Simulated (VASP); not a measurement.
# C in VASP: notebook

The runs below take C through single point, with LDA.

All numbers are computed with VASP 6.6.1; they aren't measurements. Logs are shortened: lines on timing, memory, paths and dates and some standing lists are left out, and cuts for length are marked.

## 1. The cell of the first run

The cell holds a slab with vacuum, 2 atoms: a = 2.456 Å, b = 2.502 Å, c = 8.524 Å, α = 90.00°, β = 90.00°, γ = 119.39°.

## 2. Single point, LDA (strain +0.0250 x Voigt [0, 1, 0, 0, 0, 0])

The input, INCAR:

```
SYSTEM = C
PREC = Accurate
ENCUT = 600
EDIFF = 1E-6
ISMEAR = 0
SIGMA = 0.15
LREAL = .False.
LASPH = .True.
NELM = 120
ALGO = Normal
ISIF = 2
LWAVE = .False.
LCHARG = .False.
GGA = CA
NBANDS = 11
GGA_COMPAT = .False.
```

The input, KPOINTS:

```
Automatic mesh
0
Gamma
  24 24 6
  0 0 0
```

The input, POSCAR:

```
C
1.0
    2.4561701622      0.0000000000      0.0000000000
   -1.2280850811      2.1802834004      0.0000000000
    0.0000000000      0.0000000000      8.5238033600
C
2
Direct
    0.3333333333      0.6666666667      0.0000000000
    0.6666666667      0.3333333333      0.0000000000
```

Potentials or basis: VASP PAW LDA potentials, release 64 (C).

On the command line:

```console
$ cat potpaw_LDA.64/C/POTCAR > POTCAR
$ mpirun -np 1 vasp_std > vasp.out
```

OUTCAR:

```text
SYSTEM = C
   PREC = Accurate
   ENCUT = 600
   EDIFF = 1E-6
   ISMEAR = 0
   LREAL = .False.
   LASPH = .True.
   NELM = 120
   ISIF = 2
   GGA = CA

 ion  position               nearest neighbor table
   1  0.333  0.667  0.000-   2 1.43   2 1.43   2 1.45
   2  0.667  0.333  0.000-   1 1.43   1 1.43   1 1.45

  LATTYP: Found a base centered orthorhombic cell.
 ALAT       =     2.4561701622
 B/A-ratio  =     1.7753520778
 C/A-ratio  =     3.4703635323

  Lattice vectors:

 A1 = (   1.2280850811,  -2.1802834004,   0.0000000000)
 A2 = (   1.2280850811,   2.1802834004,   0.0000000000)
 A3 = (   0.0000000000,   0.0000000000,   8.5238033600)

Analysis of symmetry for initial positions (statically):
=====================================================================
 Subroutine PRICEL returns:
 Original cell was already a primitive cell.

 Routine SETGRP: Setting up the symmetry group for a
 base centered orthorhombic supercell.

 Subroutine GETGRP returns: Found  8 space group operations
 (whereof  8 operations were pure point group operations)
 out of a pool of  8 trial point group operations.

The static configuration has the point symmetry D_2h.

Analysis of symmetry for dynamics (positions and initial velocities):
=====================================================================
 Subroutine PRICEL returns:
 Original cell was already a primitive cell.

 Routine SETGRP: Setting up the symmetry group for a
 base centered orthorhombic supercell.

 Subroutine GETGRP returns: Found  8 space group operations
 (whereof  8 operations were pure point group operations)
 out of a pool of  8 trial point group operations.

The dynamic configuration has the point symmetry D_2h.

 Subroutine INISYM returns: Found  8 space group operations
 (whereof  8 operations are pure point group operations),
 and found     1 'primitive' translations

----------------------------------------------------------------------------------------

                                     Primitive cell

  volume of cell :      45.6462

  direct lattice vectors                    reciprocal lattice vectors
     2.456170162  0.000000000  0.000000000     0.407137916  0.229327985  0.000000000
    -1.228085081  2.180283400  0.000000000     0.000000000  0.458655971  0.000000000
     0.000000000  0.000000000  8.523803360     0.000000000  0.000000000  0.117318521

[... 89 lines left out ...]
   ISIF   =      2    stress and relaxation
   ISYM   =      2    0-nonsym 1-usesym 2-fastsym
   POTIM  = 0.5000    time-step for ionic-motion
   TEBEG  =    0.0;   TEEND  =   0.0 temperature during run
   PSTRESS=    0.0 pullay stress
   NELECT =       8.0000    total number of electrons
   NUPDOWN=      -1.0000    fix difference up-down
   EMIN   =  10.00;   EMAX   =-10.00  energy-range for DOS
   EFERMI =   0.00;   METHOD = LEGACY
   ISMEAR =     0;   SIGMA  =   0.15  broadening in eV -4-tet -1-fermi 0-gaus
   EFERMI_NEDOS =   21; number of points for ismear=-14 and -15
   IALGO  =     38    algorithm
   IMIX   =      4    mixing-type and parameters
     AMIX     =   0.40;   BMIX     =  1.00
     AMIX_MAG =   1.60;   BMIX_MAG =  1.00
  volume/ion in A,a.u.               =      22.82       154.02
  Fermi-wavevector in a.u.,A,eV,Ry     =   0.916157  1.731286 11.419963  0.839344
  Thomas-Fermi vector in A             =   2.040980
   LORBIT       =      0    0 simple, 1 ext, 2 COOP (PROOUT), +10 PAW based schemes
   GGA     = CA    functional components
   LHFCALC =     F    Hartree Fock is set to
   AEXX    =    0.0000 exact exchange contribution
   IVDW    =     0    specifies the selected vdW correction
   LEPSILON=     F    determine dielectric tensor
   LRPA    =     F    only Hartree local field effects (RPA)
 non-spin polarized calculation
 Gauss-broadening in eV      SIGMA  =   0.15
  energy-cutoff  :      600.00
  volume of cell :       45.65
 maximum number of plane-waves:      1554
   NGX =  9   NGY =  9   NGZ = 35

 number of electron       8.0000000 magnetization

 Free energy of the ion-electron system (eV)
  ---------------------------------------------------
  ext. energy  EPLUGINS =         0.00000000
  ---------------------------------------------------
  free energy    TOTEN  =       -20.13315864 eV

  energy without entropy =      -20.13295706  energy(sigma->0) =      -20.13305785

 E-fermi :  -1.0431     XC(G=0):  -5.0861

 val. band max:       -1.1981755916   @ k =   0.3333   0.3333   0.0000
 cond. band min:      -0.8879706220   @ k =   0.3333   0.3333   0.3333
 fundamental gap:      0.3102049696
 Fermi energy:        -1.0431054792

 k-point     1 :       0.0000    0.0000    0.0000
  band No.  band energies     occupation
      1     -20.1467      2.00000
      2      -8.5173      2.00000
      3      -4.1494      2.00000
      4      -4.0318      2.00000
      5       2.1969      0.00000
      6       4.5419      0.00000
      7       6.1630      0.00000
      8       6.7139      0.00000
      9       7.3256      0.00000
     10       9.9733      0.00000
     11      11.2501      0.00000
[... 309 lines left out ...]
 k-point    24 :       0.4167    0.0417    0.0000
  band No.  band energies     occupation
      1     -15.7979      2.00000
      2     -12.9358      2.00000
      3      -7.5569      2.00000
      4      -3.7545      2.00000
      5       1.2375      0.00000
      6       6.0992      0.00000
      7       8.2767      0.00000
      8      10.2450      0.00000
      9      12.0677      0.00000
     10      12.1081      0.00000
     11      13.4690      0.00000

 [... further k-points ...]

------------------------ aborting loop because EDIFF is reached ----------------------------------------

  FORCE on cell =-STRESS in cart. coord.  units (eV):
  Direction    XX          YY          ZZ          XY          YZ          ZX
  --------------------------------------------------------------------------------------
  -------------------------------------------------------------------------------------
  Total       -1.0378541     -3.3741464     -0.0412192     -0.0000000      0.0000000      0.0000000
  in kB      -36.4285643   -118.4321700     -1.4467889     -0.0000000      0.0000000      0.0000000
  external PRESSURE =     -52.1025077 kB  Pullay stress =       0.0000000 kB

 VOLUME and BASIS-vectors are now :
 -----------------------------------------------------------------------------
  energy-cutoff  :      600.00
  volume of cell :       45.65
      direct lattice vectors                 reciprocal lattice vectors
     2.456170162  0.000000000  0.000000000     0.407137916  0.229327985  0.000000000
    -1.228085081  2.180283400  0.000000000     0.000000000  0.458655971  0.000000000
     0.000000000  0.000000000  8.523803360     0.000000000  0.000000000  0.117318521

 POSITION                                       TOTAL-FORCE (eV/Angst)
 -----------------------------------------------------------------------------------
     -0.00000      1.45352      0.00000         0.000000      0.186530     -0.000000
      1.22809      0.72676      0.00000         0.000000     -0.186530      0.000000
 -----------------------------------------------------------------------------------
    total drift:                                0.000000     -0.000000     -0.000000

  FREE ENERGIE OF THE ION-ELECTRON SYSTEM (eV)
  ---------------------------------------------------
  free  energy   TOTEN  =       -20.1331586428 eV

  energy  without entropy=      -20.1329570561  energy(sigma->0) =      -20.13305785
```

OSZICAR:

```text
N       E                     dE             d eps       ncg     rms          rms(c)
DAV:   1     0.254329587474E+02    0.25433E+02   -0.38899E+03 13816   0.649E+02
DAV:   2    -0.193031480425E+02   -0.44736E+02   -0.42269E+02 18418   0.134E+02
DAV:   3    -0.214461475768E+02   -0.21430E+01   -0.21342E+01 17565   0.291E+01
DAV:   4    -0.214691711358E+02   -0.23024E-01   -0.23013E-01 18706   0.374E+00
DAV:   5    -0.214693731091E+02   -0.20197E-03   -0.20195E-03 17671   0.310E-01    0.625E+00
DAV:   6    -0.204963203304E+02    0.97305E+00   -0.82355E-01 16113   0.513E+00    0.356E+00
DAV:   7    -0.201398111250E+02    0.35651E+00   -0.10293E+00 16839   0.571E+00    0.885E-01
DAV:   8    -0.201327383478E+02    0.70728E-02   -0.28555E-02 16318   0.102E+00    0.165E-01
DAV:   9    -0.201319660346E+02    0.77231E-03   -0.62730E-04 17339   0.158E-01    0.125E-01
DAV:  10    -0.201318660549E+02    0.99980E-04   -0.45001E-03 15266   0.278E-01    0.108E-01
DAV:  11    -0.201323799182E+02   -0.51386E-03   -0.13368E-04 15639   0.653E-02    0.352E-02
DAV:  12    -0.201330803554E+02   -0.70044E-03   -0.17799E-04 14683   0.674E-02    0.191E-02
DAV:  13    -0.201331267593E+02   -0.46404E-04   -0.32893E-06 16028   0.108E-02    0.481E-03
DAV:  14    -0.201331581556E+02   -0.31396E-04   -0.22753E-06 14477   0.590E-03    0.117E-03
DAV:  15    -0.201331586428E+02   -0.48720E-06   -0.42582E-08 16267   0.128E-03
   1 F= -.20133159E+02 E0= -.20133058E+02  d E =-.201587E-03
```

Run time: 6.9 min. Hardware: 1 thread of Oxide Virtual Turin-like, shared host; peak memory 0.36 GiB.

Results:

```
Free energy   : -20.1332 eV
Largest force : 0.187 eV/Å
```

Forces on the atoms (eV/Å):
```
C    0.000  0.187  0.000
C    0.000 -0.187  0.000
```

Caveat: the cell differs from its parent crystal (strain +0.0250 x Voigt [0, 1, 0, 0, 0, 0]); there is no dipole correction, which matters where the two faces differ.

## 3. Single point, LDA (strain +0.0500 x Voigt [0, 1, 0, 0, 0, 0])

The input, INCAR:

```
PREC = Accurate ; ENCUT = 600
EDIFF = 1E-6 ; ISMEAR = 0
SIGMA = 0.15 ; LREAL = False
LASPH = True ; NELM = 120
ALGO = Normal ; ISIF = 2
LWAVE = False ; LCHARG = False
NBANDS = 11 ; GGA_COMPAT = False
```

The input, KPOINTS:

```
Automatic mesh
0
Gamma
  24 24 6
```

The input, POSCAR:

```
C
1.0
    2.4561701622      0.0000000000      0.0000000000
   -1.2280850811      2.2334610443      0.0000000000
    0.0000000000      0.0000000000      8.5238033600
C
2
Direct
    0.3333333333      0.6666666667      0.0000000000
    0.6666666667      0.3333333333      0.0000000000
```

Potentials or basis: VASP PAW LDA potentials, release 64 (C).

On the command line:

```console
$ cat potpaw_LDA.64/C/POTCAR > POTCAR
$ mpirun -np 1 vasp_std > vasp.out
```

Wall time 5.2 min (1 thread of Oxide Virtual Turin-like, shared host); peak memory 0.36 GiB.

It converged, with:

* Free energy: -20.0226 eV
* Largest force: 0.230 eV/Å

Forces in eV/Å, atoms in the order of the input:
```
C    0.000  0.230  0.000
C    0.000 -0.230  0.000
```

Caveat: the cell differs from its parent crystal (strain +0.0500 x Voigt [0, 1, 0, 0, 0, 0]); there is no dipole correction, which matters where the two faces differ.

## 4. Single point, LDA (strain +0.0750 x Voigt [0, 1, 0, 0, 0, 0])

The input, INCAR:

```
  ALGO = Normal
  EDIFF = 1E-6
  ENCUT = 600
  GGA = CA
  GGA_COMPAT = F
  ISIF = 2
  ISMEAR = 0
  LASPH = T
  LCHARG = T
  LELF = T
  LREAL = F
  LVHAR = T
  LWAVE = F
  NBANDS = 11
  NELM = 120
  PREC = Accurate
  SIGMA = 0.15
```

The input, KPOINTS:

```
k-points
0
Gamma
  24 24 6
```

The input, POSCAR:

```
C
1.0
    2.4561701622      0.0000000000      0.0000000000
   -1.2280850811      2.2866386882      0.0000000000
    0.0000000000      0.0000000000      8.5238033600
C
2
Direct
    0.3333333333      0.6666666667      0.0000000000
    0.6666666667      0.3333333333      0.0000000000
```

On the command line:

```console
$ cat potpaw_LDA.64/C/POTCAR > POTCAR
$ mpirun -np 1 vasp_std > vasp.out
```

It took 8.6 min on 1 thread of Oxide Virtual Turin-like, shared host; peak memory 0.37 GiB.

It converged, with:

```
Free energy   : -19.8580 eV
Largest force : 0.128 eV/Å
```

Forces on the atoms (eV/Å):
```
C    0.000  0.128  0.000
C    0.000 -0.128  0.000
```

Caveat: the cell differs from its parent crystal (strain +0.0750 x Voigt [0, 1, 0, 0, 0, 0]); there is no dipole correction, which matters where the two faces differ.

## 5. The runs side by side

| cell | largest force (eV/Å) |
| --- | --- |
| a = 2.456, b = 2.502, c = 8.524 Å, angles 90.0, 90.0, 119.4°, 2 atoms | 0.19 |
| a = 2.456, b = 2.549, c = 8.524 Å, angles 90.0, 90.0, 118.8°, 2 atoms | 0.23 |
| a = 2.456, b = 2.596, c = 8.524 Å, angles 90.0, 90.0, 118.2°, 2 atoms | 0.13 |

Alike in all rows: task single point; level LDA; potentials or basis VASP PAW LDA potentials, release 64 (C); no spin polarisation; k mesh 24 × 24 × 6; cutoff (eV) 600; smearing gaussian 0.15 eV.

Caveats: there is no dipole correction, which matters where the two faces differ.

Total energies depend on the potentials used, so only differences within one code and one set of settings carry meaning.
